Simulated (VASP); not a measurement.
Ca, 1 atom in the cell. It takes space group Pm-3m (No. 221, cubic). Conventional cell: a = 3.489 Å, b = 3.489 Å, c = 3.489 Å, α = 90.00°, β = 90.00°, γ = 90.00°. Within 4.6 Å of Ca (site symmetry m-3m) lie 6 Ca at 3.49 Å. This isn't the form of Ca at room conditions, which is fcc.

- Program: VASP 6.6.1
- Task: single point
- Functional: LDA
- Potentials or basis: VASP PAW LDA potentials, release 64 (Ca_sv)
- Cutoff: 500 eV
- k mesh: 6 × 6 × 6
- Occupations: gaussian, width 0.1 eV
- Spin: no spin polarisation
- Dipole correction: no
- Further INCAR settings: ALGO = Normal; EDIFF = 1e-06; NBANDS = 11

Potentials or basis: VASP PAW LDA potentials, release 64 (Ca_sv).

The run is started by

```sh
$ cat potpaw_LDA.64/Ca_sv/POTCAR > POTCAR
$ mpirun -np 1 vasp_std > vasp.out
```

Hardware: 1 thread of AMD EPYC 7R13 Processor (Zen 3), with other jobs on the host.

**Question.** How long does it take, and how much memory?

**Answer.** Wall time 4.9 s on 1 thread of AMD EPYC 7R13 Processor (Zen 3), on a shared host, peak memory 0.11 GiB. Counts: scf iterations 10, k points 20.
